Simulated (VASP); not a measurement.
Set up this calculation in VASP 6.6.1, as the native input.

```yaml
Task: single point
Functional: PBE
Potentials_or_basis: VASP PAW PBE potentials, release 64 (Ni)
Cutoff: 520 eV
k_mesh: 6 × 6 × 6
Occupations: fermi-dirac, width 0.1 eV
Spin: no spin polarisation
Dipole_correction: no
Further_INCAR_settings: ALGO = Normal; EDIFF = 1e-06; NBANDS = 50
```

The structure of Ni lies in POSCAR:

```
Ni
1.0
    4.4615525767      0.0000000000      0.0000000000
    0.0000000000      4.4615525767      0.0000000000
    0.0000000000      0.0000000000      4.4615525767
Ni
8
Direct
    1.0000000000      0.0000000000      0.0000000000
    0.5000000000      0.5000000000      0.5000000000
    0.2500000000      1.0000000000      0.5000000000
    0.7500000000      0.0000000000      0.5000000000
    0.5000000000      0.2500000000      0.0000000000
    0.5000000000      0.7500000000      1.0000000000
    0.0000000000      0.5000000000      0.2500000000
    0.0000000000      0.5000000000      0.7500000000
```

These files were run (other wordings do the same):

INCAR

```
SYSTEM = Ni
PREC     = Accurate       ! precision mode
ENCUT    = 520            ! plane-wave cutoff, eV
EDIFF    = 1E-6           ! SCF threshold, eV
ISMEAR   = -1             ! smearing method
SIGMA    = 0.1            ! smearing width, eV
LREAL    = .FALSE.        ! projectors in reciprocal space
LASPH    = .TRUE.         ! aspherical terms in the spheres
NELM     = 80             ! most SCF steps
ALGO     = Normal         ! electronic algorithm
ISIF     = 2              ! what is computed and relaxed
LWAVE    = .FALSE.        ! write WAVECAR
LCHARG   = .FALSE.        ! write CHGCAR
GGA      = PE             ! functional
NBANDS   = 50             ! bands
```

KPOINTS

```
regular mesh
0
G
  6 6 6
  0 0 0
```

Potentials or basis: VASP PAW PBE potentials, release 64 (Ni).

Launch:

```console
$ cat potpaw_PBE.64/Ni/POTCAR > POTCAR
$ mpirun -np 1 vasp_std > vasp.out
```

It gave:

```json
{
  "Pressure": "0.0 GPa",
  "Band gap on the k mesh": "zero (bands 40 and 41 overlap by 0.13 eV)"
}
```

Caveat: the run has no spin polarisation.

Run time: 2.6 min on 1 thread of Intel Xeon 8259CL (shared host), peak memory 0.23 GiB.
